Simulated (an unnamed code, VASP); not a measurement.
**ZnBrF: VASP beside the unnamed code**

Contents of POSCAR:

```
ZnBrF
1.0
    3.4791880506      0.0000000000      0.0000000000
   -1.7395940253      3.0130652364      0.0000000000
    0.0000000000      0.0000000000     28.5939098752
Zn F Br
1 1 1
Direct
    0.0000000000      0.0000000000      0.3227560504
    0.3333333333      0.6666666667      0.3527449219
    0.6666666667      0.3333333333      0.2687560432
```

Contents of INCAR.step1:

```
SYSTEM = ZnBrF
PREC     = Accurate       ! precision mode
ENCUT    = 520            ! plane-wave cutoff, eV
ISMEAR   = 0              ! smearing method
SIGMA    = 0.01           ! smearing width, eV
LREAL    = .FALSE.        ! projectors in reciprocal space
LASPH    = .TRUE.         ! aspherical terms in the spheres
NELM     = 80             ! most SCF steps
LDIPOL   = .TRUE.       
IDIPOL   = 3            
DIPOL    = 0.5 0.5 0.315
NBANDS   = 20             ! bands
GGA      = PE             ! functional
ALGO     = Normal         ! electronic algorithm
EDIFF    = 1E-4           ! SCF threshold, eV
LWAVE    = .TRUE.         ! write WAVECAR
LCHARG   = .FALSE.        ! write CHGCAR
```

The input INCAR.step2:

```
SYSTEM = ZnBrF
PREC     = Accurate       ! precision mode
ENCUT    = 520            ! plane-wave cutoff, eV
EDIFF    = 1E-6           ! SCF threshold, eV
ISMEAR   = 0              ! smearing method
SIGMA    = 0.01           ! smearing width, eV
LREAL    = .FALSE.        ! projectors in reciprocal space
LASPH    = .TRUE.         ! aspherical terms in the spheres
NELM     = 80             ! most SCF steps
ALGO     = Normal         ! electronic algorithm
ISIF     = 2              ! what is computed and relaxed
LWAVE    = .FALSE.        ! write WAVECAR
LCHARG   = .TRUE.         ! write CHGCAR
LDIPOL   = .TRUE.       
IDIPOL   = 3            
DIPOL    = 0.5 0.5 0.315
METAGGA  = R2SCAN         ! meta-GGA
LMIXTAU  = .TRUE.       
LELF     = .TRUE.         ! ELF
LVHAR    = .TRUE.       
LVACPOTAV= .TRUE.       
NBANDS   = 20             ! bands
ISTART   = 1
```

File KPOINTS:

```
Automatic mesh
0
G
  12 12 1
  0 0 0
```

Input for the unnamed code:

```yaml
crystal:
  lattice:
    - [3.4791880506, 0.0, 0.0]
    - [-1.7395940253, 3.0130652364, 0.0]
    - [0.0, 0.0, 28.5939098752]
  atoms:
    - { symbol: Zn, position: [0.0, 0.0, 0.3227560504] }
    - { symbol: F, position: [0.3333333333, 0.6666666667, 0.3527449219] }
    - { symbol: Br, position: [0.6666666667, 0.3333333333, 0.2687560432] }
  periodic: [true, true, false]
kpoints:
  mp_grid: { grid: [12, 12, 1] }
  band_path:
    path: [[0.0, 0.0, 0.0], [0.5, 0.0, 0.0], [0.3333333333, 0.3333333333, 0.0]]
    npoints: 1
hamiltonian:
  xc: r2scan
scf:
  occupations: { method: fixed }
  n_extra_bands: 4
output:
  forces: true
  stress: true
  eigenvalues: true
```

Alike in both runs: task single point; functional r2SCAN; k mesh 12 × 12 × 1; no spin polarisation.

|  | VASP | unnamed code |
| --- | --- | --- |
| version | VASP 6.6.1 | unnamed code |
| potentials or method | VASP PAW PBE potentials, release 64 (Zn, F, Br) | plane waves, PAW |
| plane-wave cutoff (eV) | 520 | 500 |
| occupations | gaussian, width 0.01 eV | fixed |
| valence electrons in the cell | 26 | 26 |

VASP gave:

```
gap on the k mesh at the Fermi level (eV) : 2.92
rms of the force components (eV/Å)        : 0.011
```

Q: Which values does the unnamed code return?

A: gap on the k mesh at the Fermi level (eV): 2.94; rms of the force components (eV/Å): 0.001.

VASP's potentials were made for PBE, not for r2SCAN. Atom by atom the forces differ by 0.012 eV/Å (rms over components).

Run times:

|  | VASP | unnamed code |
| --- | --- | --- |
| wall time | not given | 21 s |
| run on | 1 core | 2 threads |
| processor | Intel Xeon Platinum 8488C (Sapphire Rapids) | Arm Neoverse V1 |
| launch command | `mpirun -np 1 vasp_std > vasp.out` | `dft run input.yaml --threads 2 --pin off --max-ram 2764MiB --backend cpu --events-out ev --progress --plain --runs-dir out` |

Each time is that of a single run on a shared host, so it is rough. A run may also have computed things that aren't shown. The unnamed code was a development build. These times show the scale of the cost.
